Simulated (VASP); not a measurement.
# Si in VASP: single point with PBE

Aim: the single point of Si with PBE.

All numbers are computed with VASP 6.6.1; they aren't measurements. Logs are shortened: lines on timing, memory, paths and dates and some standing lists are left out, and cuts for length are marked.

### 1 The cell of the first run

The cell holds a slab with vacuum, 5 atoms: a = 3.868 Å, b = 3.868 Å, c = 19.437 Å, α = 90.00°, β = 90.00°, γ = 120.00°.

### 2 Single point, PBE, collinear spin

Input file INCAR:

```
SYSTEM = Si
  PREC = Accurate
  ENCUT = 400
  EDIFF = 1E-6
  ISMEAR = 0
  SIGMA = 0.05
  LREAL = .False.
  LASPH = .True.
  NELM = 200
  ALGO = Normal
  ISIF = 2
  LWAVE = .False.
  LCHARG = .False.
  ISPIN = 2
  MAGMOM = 0 0 0 0 2
  LORBIT = 11
  LDIPOL = .True.
  IDIPOL = 3
  DIPOL = 0.5 0.5 0.353
  GGA = PE
  NBANDS = 22
  GGA_COMPAT = .False.
  NELMDL = -8
```

Input file KPOINTS:

```
Automatic mesh
0
Gamma
  9 9 1
  0 0 0
```

Input file POSCAR:

```
Si
1.0
    3.8675355712      0.0000000000      0.0000000000
   -1.9337677856      3.3493840547      0.0000000000
    0.0000000000      0.0000000000     19.4372968022
Si
5
Direct
    0.3333333333      0.6666666667      0.2057899327
    0.0000000000      0.0000000000      0.2464055286
    0.0000000000      0.0000000000      0.3748662336
    0.6666666667      0.3333333333      0.4083539436
    0.6666666667      0.3333333333      0.5301652473
```

Potentials or basis: VASP PAW PBE potentials, release 64 (Si).

The run is started by

```bash
$ cat potpaw_PBE.64/Si/POTCAR > POTCAR
$ mpirun -np 1 vasp_std > vasp.out
```

OUTCAR:

```text
SYSTEM = Si
   PREC = Accurate
   ENCUT = 400
   EDIFF = 1E-6
   ISMEAR = 0
   LREAL = .False.
   LASPH = .True.
   NELM = 200
   ISIF = 2
   ISPIN = 2
   LORBIT = 11
   GGA = PE
   NELMDL = -8

 ion  position               nearest neighbor table
   1  0.333  0.667  0.206-   2 2.37   2 2.37   2 2.37
   2  0.000  0.000  0.246-   1 2.37   1 2.37   1 2.37   3 2.50
   3  0.000  0.000  0.375-   4 2.33   4 2.33   4 2.33   2 2.50
   4  0.667  0.333  0.408-   3 2.33   3 2.33   3 2.33   5 2.37
   5  0.667  0.333  0.530-   4 2.37

  LATTYP: Found a hexagonal cell.
 ALAT       =     3.8675355712
 C/A-ratio  =     5.0257577324

  Lattice vectors:

 A1 = (   3.8675355712,   0.0000000000,   0.0000000000)
 A2 = (  -1.9337677856,   3.3493840547,   0.0000000000)
 A3 = (   0.0000000000,   0.0000000000,  19.4372968022)

Analysis of symmetry for initial positions (statically):
=====================================================================
 Subroutine PRICEL returns:
 Original cell was already a primitive cell.

 Routine SETGRP: Setting up the symmetry group for a
 hexagonal supercell.

 Subroutine GETGRP returns: Found  6 space group operations
 (whereof  6 operations were pure point group operations)
 out of a pool of 24 trial point group operations.

The static configuration has the point symmetry C_3v.

Analysis of symmetry for dynamics (positions and initial velocities):
=====================================================================
 Subroutine PRICEL returns:
 Original cell was already a primitive cell.

 Routine SETGRP: Setting up the symmetry group for a
 hexagonal supercell.

 Subroutine GETGRP returns: Found  6 space group operations
 (whereof  6 operations were pure point group operations)
 out of a pool of 24 trial point group operations.

The dynamic configuration has the point symmetry C_3v.

Analysis of structural, dynamic, and magnetic symmetry:
=====================================================================
 Subroutine PRICEL returns:
 Original cell was already a primitive cell.

 Routine SETGRP: Setting up the symmetry group for a
 hexagonal supercell.

 Subroutine GETGRP returns: Found  6 space group operations
 (whereof  6 operations were pure point group operations)
 out of a pool of 24 trial point group operations.

The overall configuration has the point symmetry C_3v.

 Subroutine INISYM returns: Found  6 space group operations
 (whereof  6 operations are pure point group operations),
 and found     1 'primitive' translations

----------------------------------------------------------------------------------------

                                     Primitive cell

  volume of cell :     251.7881

  direct lattice vectors                    reciprocal lattice vectors
     3.867535571  0.000000000  0.000000000     0.258562586  0.149281179  0.000000000
    -1.933767786  3.349384055  0.000000000     0.000000000  0.298562358  0.000000000
     0.000000000  0.000000000 19.437296802     0.000000000  0.000000000  0.051447483

  length of vectors
     3.867535571  3.867535571 19.437296802     0.298562358  0.298562358  0.051447483

  position of ions in fractional coordinates (direct lattice)
     0.333333333  0.666666667  0.205789933
     0.000000000  0.000000000  0.246405529
     0.000000000  0.000000000  0.374866234
     0.666666667  0.333333333  0.408353944
     0.666666667  0.333333333  0.530165247

  ion indices of the primitive-cell ions
   primitive index   ion index
                 1           1
                 2           2
                 3           3
                 4           4
                 5           5

----------------------------------------------------------------------------------------

 KPOINTS: Automatic mesh

Automatic generation of k-mesh.
 Grid dimensions read from file:
 generate k-points for:    9    9    1
[... 30 lines left out ...]
  0.222222  0.222222  0.000000      6.000000
  0.333333  0.222222  0.000000     12.000000
  0.333333  0.333333  0.000000      2.000000
   k-points           NKPTS =     12   k-points in BZ     NKDIM =     12   number of bands    NBANDS=     22
   number of dos      NEDOS =    301   number of ions     NIONS =      5
   total plane-waves  NPLWV = 100352
   dimension x,y,z NGX =    28 NGY =   28 NGZ =  128
   dimension x,y,z NGXF=    56 NGYF=   56 NGZF=  256
   ions per type =               5
   NGX,Y,Z   is equivalent  to a cutoff of  12.04, 12.04, 10.95 a.u.
   NGXF,Y,Z  is equivalent  to a cutoff of  24.07, 24.07, 21.90 a.u.
 SYSTEM =  Si
   PREC   = accura    normal or accurate (medium, high low for compatibility)
   ISTART =      0    job   : 0-new  1-cont  2-samecut
   ICHARG =      2    charge: 1-file 2-atom 10-const
   ISPIN  =      2    spin polarized calculation?
   LNONCOLLINEAR =      F non collinear calculations
   LSORBIT =      F    spin-orbit coupling
   LASPH  =      T    aspherical Exc in radial PAW
   ENCUT  =  400.0 eV  29.40 Ry    5.42 a.u.   6.31  6.31 31.70*2*pi/ulx,y,z
   NELM   =    200;   NELMIN=  2; NELMDL= -8     # of ELM steps
   EDIFF  = 0.1E-05   stopping-criterion for ELM
   LREAL  =      F    real-space projection
   EDIFFG = 0.1E-04   stopping-criterion for IOM
   NSW    =      0    number of steps for IOM
   IBRION =     -1    ionic relax: 0-MD 1-quasi-New 2-CG
   NFREE  =      0    steps in history (QN), initial steepest desc. (CG)
   ISIF   =      2    stress and relaxation
   ISYM   =      2    0-nonsym 1-usesym 2-fastsym
   POTIM  = 0.5000    time-step for ionic-motion
   TEBEG  =    0.0;   TEEND  =   0.0 temperature during run
   PSTRESS=    0.0 pullay stress
   NELECT =      20.0000    total number of electrons
   NUPDOWN=      -1.0000    fix difference up-down
   EMIN   =  10.00;   EMAX   =-10.00  energy-range for DOS
   EFERMI =   0.00;   METHOD = LEGACY
   ISMEAR =     0;   SIGMA  =   0.05  broadening in eV -4-tet -1-fermi 0-gaus
   EFERMI_NEDOS =   21; number of points for ismear=-14 and -15
   IALGO  =     38    algorithm
   IMIX   =      4    mixing-type and parameters
     AMIX     =   0.40;   BMIX     =  1.00
     AMIX_MAG =   1.60;   BMIX_MAG =  1.00
  volume/ion in A,a.u.               =      50.36       339.83
  Fermi-wavevector in a.u.,A,eV,Ry     =   0.703731  1.329858  6.738106  0.495237
  Thomas-Fermi vector in A             =   1.788781
   LORBIT       =     11    0 simple, 1 ext, 2 COOP (PROOUT), +10 PAW based schemes
   GGA     = PE    functional components
   LHFCALC =     F    Hartree Fock is set to
   AEXX    =    0.0000 exact exchange contribution
   IVDW    =     0    specifies the selected vdW correction
   LEPSILON=     F    determine dielectric tensor
   LRPA    =     F    only Hartree local field effects (RPA)
 spin polarized calculation
 Gauss-broadening in eV      SIGMA  =   0.05
  energy-cutoff  :      400.00
  volume of cell :      251.79
 maximum number of plane-waves:      4590
 NGX is ok and might be reduce to    28

 number of electron      20.0000000 magnetization       0.0189783

 dipolmoment           0.000000      0.000000     -0.009575 electrons x Angstroem

 number of electron      20.0000000 magnetization      -0.2749514

 dipolmoment           0.000000      0.000000      0.038566 electrons x Angstroem

 Free energy of the ion-electron system (eV)
  ---------------------------------------------------
  ext. energy  EPLUGINS =         0.00000000
  ---------------------------------------------------
  free energy    TOTEN  =       -23.65897600 eV

  energy without entropy =      -23.65353393  energy(sigma->0) =      -23.65625496

 E-fermi :  -0.6795     XC(G=0):  -4.7504

 val. band max:       -0.6800569011   @ k =   0.3333   0.2222   0.0000
 cond. band min:      -0.6400605456   @ k =   0.3333   0.1111   0.0000
 fundamental gap:      0.0399963555
 Fermi energy:        -0.6795488410

 spin component 1

 k-point     1 :       0.0000    0.0000    0.0000
  band No.  band energies     occupation
      1     -12.0520      1.00000
      2     -10.8893      1.00000
      3      -8.1035      1.00000
      4      -5.2198      1.00000
      5      -2.5707      1.00000
      6      -1.7344      1.00000
[... 289 lines left out ...]
     21       6.3466      0.00000
     22       6.3567      0.00000
 Fermi energy:        -0.6795488410

 spin component 2

 k-point     1 :       0.0000    0.0000    0.0000
  band No.  band energies     occupation
      1     -12.0850      1.00000
      2     -10.9624      1.00000
      3      -8.0772      1.00000
      4      -5.3244      1.00000
      5      -2.7059      1.00000
      6      -1.7496      1.00000
[... 289 lines left out ...]
     21       6.2896      0.00000
     22       6.3146      0.00000

------------------------ aborting loop because EDIFF is reached ----------------------------------------

 vacuum level on the upper side and lower side of the slab       (xc-potential included)         0.125        -0.362

  FORCE on cell =-STRESS in cart. coord.  units (eV):
  Direction    XX          YY          ZZ          XY          YZ          ZX
  --------------------------------------------------------------------------------------
  -------------------------------------------------------------------------------------
  Total       -2.1053823     -2.1053823     -0.6231076      0.0000000      0.0000000     -0.0000000
  in kB      -13.3969648    -13.3969648     -3.9649571      0.0000000      0.0000000     -0.0000000
  external PRESSURE =     -10.2529622 kB  Pullay stress =       0.0000000 kB

 VOLUME and BASIS-vectors are now :
 -----------------------------------------------------------------------------
  energy-cutoff  :      400.00
  volume of cell :      251.79
      direct lattice vectors                 reciprocal lattice vectors
     3.867535571  0.000000000  0.000000000     0.258562586  0.149281179  0.000000000
    -1.933767786  3.349384055  0.000000000     0.000000000  0.298562358  0.000000000
     0.000000000  0.000000000 19.437296802     0.000000000  0.000000000  0.051447483

 POSITION                                       TOTAL-FORCE (eV/Angst)
 -----------------------------------------------------------------------------------
     -0.00000      2.23292      4.00000        -0.000000      0.000000      0.725075
      0.00000      0.00000      4.78946         0.000000      0.000000     -0.555721
      0.00000      0.00000      7.28639         0.000000      0.000000     -0.681346
      1.93377      1.11646      7.93730         0.000000     -0.000000      0.490208
      1.93377      1.11646     10.30498         0.000000      0.000000      0.021784
 -----------------------------------------------------------------------------------
    total drift:                               -0.000000     -0.000000     -0.000034

  FREE ENERGIE OF THE ION-ELECTRON SYSTEM (eV)
  ---------------------------------------------------
  free  energy   TOTEN  =       -23.6589759989 eV

  energy  without entropy=      -23.6535339295  energy(sigma->0) =      -23.65625496

 vacuum level on the upper side and lower side of the slab         4.617         4.085

 total charge

# of ion       s       p       d       tot
------------------------------------------
    1        0.799   0.834   0.000   1.634
    2        0.766   0.881   0.000   1.647
    3        0.777   0.886   0.000   1.663
    4        0.756   0.952   0.000   1.708
    5        0.920   0.589   0.000   1.509
--------------------------------------------------
tot          4.019   4.142   0.000   8.161

 magnetization (x)

# of ion       s       p       d       tot
------------------------------------------
    1       -0.016  -0.080   0.000  -0.096
    2        0.001  -0.002   0.000  -0.001
    3       -0.001  -0.010   0.000  -0.011
    4       -0.001  -0.007   0.000  -0.008
    5        0.003   0.017   0.000   0.020
--------------------------------------------------
tot         -0.014  -0.082   0.000  -0.096
```

Run time: 5.1 min. Hardware: 1 thread of Intel Xeon (Emerald Rapids), shared host; peak memory 0.39 GiB.

What came out:

| Property | Result |
| --- | --- |
| Free energy | -23.6590 eV |
| Largest force | 0.725 eV/Å |
| Net moment | -0.27 μB per cell |
| Site moments | Si -0.10, -0.00, -0.01, +0.02 (each value once) μB |
| Valence electrons inside the program's atomic spheres | Si 1.63, 1.65, 1.66, 1.71, 1.51 |

Forces in eV/Å, atoms in the order of the input:
```
Si   0.000  0.000  0.725
Si   0.000  0.000 -0.556
Si   0.000  0.000 -0.681
Si   0.000  0.000  0.490
Si   0.000  0.000  0.022
```

Caveat: a moment this small can come from the mesh or the smearing.
